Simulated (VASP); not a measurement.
Write the native input for VASP 6.6.1 that does the following.

- Task: single point
- Functional: PBE
- Dispersion: D3(BJ)
- Potentials or basis: VASP PAW PBE potentials, release 64 (W_sv, S, Se)
- Cutoff: 400 eV
- k mesh: 9 × 9 × 1
- Occupations: gaussian, width 0.05 eV
- Spin: no spin polarisation
- Dipole correction: yes
- Further INCAR settings: ALGO = Normal; EDIFF = 1e-06; NBANDS = 35; NELMDL = -8

The structure of WSeS lies in POSCAR:

```
WSeS
1.0
    3.2215140544      0.0000000000      0.0000000000
   -1.6107570272      2.7899130098      0.0000000000
    0.0000000000      0.0000000000     24.0220193920
W S Se
2 2 2
Direct
    0.0000000000      0.0000000000      0.2588655007
    0.8333333333      1.6666666667      0.5286600417
    0.3333333333      0.6666666667      0.3230789872
    0.5000000000      1.0000000000      0.5928735282
    0.3333333333      0.6666666667      0.1873281312
    0.5000000000      1.0000000000      0.4571226722
```

This cell differs from its parent crystal: layers slid over each other.

One way to write it, as run:

INCAR

```
ALGO = Normal ; DIPOL = 0.5 0.5 0.391
EDIFF = 1E-6 ; ENCUT = 400
GGA = PE ; GGA_COMPAT = False
IDIPOL = 3 ; ISIF = 2
ISMEAR = 0 ; IVDW = 12
LASPH = True ; LCHARG = False
LDIPOL = True ; LREAL = False
LWAVE = False ; NBANDS = 35
NELM = 120 ; NELMDL = -8
PREC = Accurate ; SIGMA = 0.05
```

KPOINTS

```
k-points
0
Gamma
  9 9 1
```

Potentials or basis: VASP PAW PBE potentials, release 64 (W_sv, S, Se).

Command:

```sh
$ cat potpaw_PBE.64/W_sv/POTCAR potpaw_PBE.64/S/POTCAR potpaw_PBE.64/Se/POTCAR > POTCAR
$ mpirun -np 1 vasp_std > vasp.out
```

Results of the run:

```
Largest force              : 0.130 eV/Å
Band gap on the k mesh     : 1.15 eV (least direct gap 1.19 eV)
Dispersion energy per atom : -0.378 eV
```

Caveat: the cell differs from its parent crystal (layers slid over each other); spin-orbit coupling is left out, which moves the levels of the heavy elements.

Run time: 6.3 min on 1 thread of Intel Xeon 8259CL (shared host), peak memory 0.37 GiB.
